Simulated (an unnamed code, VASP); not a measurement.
**One calculation of MoH6, two programs**

```
H Mo
1.0
     0.00000    3.23235    3.23235
     3.23235    0.00000    3.23235
     3.23235    3.23235    0.00000
H Mo
6 1
Direct
  0.50000 0.50000 0.00000
  0.50000 0.00000 0.50000
  0.00000 0.00000 0.50000
  0.00000 0.50000 0.00000
  0.00000 0.50000 0.50000
  0.50000 0.00000 0.00000
  0.00000 0.00000 0.00000
```

Change from the starting cell: species swapped into the Zn6Mo type (Fm-3m, No. 225).

Alike in both runs: task relaxation of cell and atoms; functional PBE; k mesh 3 × 3 × 3; occupations gaussian, width 0.15 eV; no spin polarisation.

|  | VASP | unnamed code |
| --- | --- | --- |
| version | VASP 6.6.1 | unnamed code |
| potentials or method | VASP PAW PBE potentials, release 64 (H, Mo_sv), cutoff 500 eV | scalar-relativistic, plane waves, PAW |
| valence electrons in the cell | 20 | 20 |

|  | VASP | unnamed code | unnamed code less VASP |
| --- | --- | --- | --- |
| gap on the k mesh at the Fermi level, each at its own relaxed structure (eV) | 2.20 | 2.19 | -0.007 |
| relaxed volume (Å³/atom) | 5.21 | 5.22 | +0.009 |
| relaxed cell length with the largest relative difference (Å) | 3.723 | 3.725 | +0.0022 |

The k mesh is coarse, so the values compare programs but aren't converged. Noted on VASP's run: the volume moved by over 15 %.

Time and hardware:

- unnamed code: 5.9 s of wall time on 1 thread of an Intel Xeon at 2.7 GHz, started by `dft run input.yaml --threads 1 --pin off --max-ram 2560MiB --backend cpu --events-out ev --progress --plain --runs-dir out`.

Each run was timed once on a shared host, so it is rough. The unnamed code's time covers its whole relaxation, of 7 steps. The unnamed code was a development build.
